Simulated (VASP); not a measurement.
TePb:

```
CELL_PARAMETERS angstrom
4.00229 0.00000 0.00000
0.00000 4.00229 0.00000
0.00000 0.00000 4.00229
ATOMIC_POSITIONS crystal
Pb 0.00000 0.00000 0.00000
Te 0.50000 0.50000 0.50000
```

Base run:

* Program: VASP 6.6.1
* Functional: PBE
* Potentials or basis: VASP PAW PBE potentials, release 64 (Pb_d, Te)
* Cutoff: 500 eV
* k mesh: 5 × 5 × 5
* Occupations: fermi-dirac, width 0.04 eV
* Spin: no spin polarisation

Its results: band gap on the k mesh zero (bands 10 and 11 overlap by 0.34 eV); pressure -0.5 GPa.

Q: The run is repeated on the same cell with these changes: k mesh from 5 × 5 × 5 to 7 × 7 × 7; occupations from fermi-dirac, width 0.04 eV to gaussian, width 0.017 eV. What comes out?

A: Band gap on the k mesh zero (bands 10 and 11 overlap by 0.80 eV); pressure 0.0 GPa.

Caveats: spin-orbit coupling is left out, which moves the levels of the heavy elements; semilocal functionals underestimate gaps, and a narrow one can read as zero (at least some runs).

Of two timed runs behind this (PBE single point; inputs of 2 atoms), the shorter took 9.2 s of wall time and the longer 19 s, on one MPI rank of Intel Xeon Platinum 8259CL (Skylake/Cascade Lake). Launch command: `mpirun -np 1 vasp_std > vasp.out`. The hosts were shared, so the times are rough.
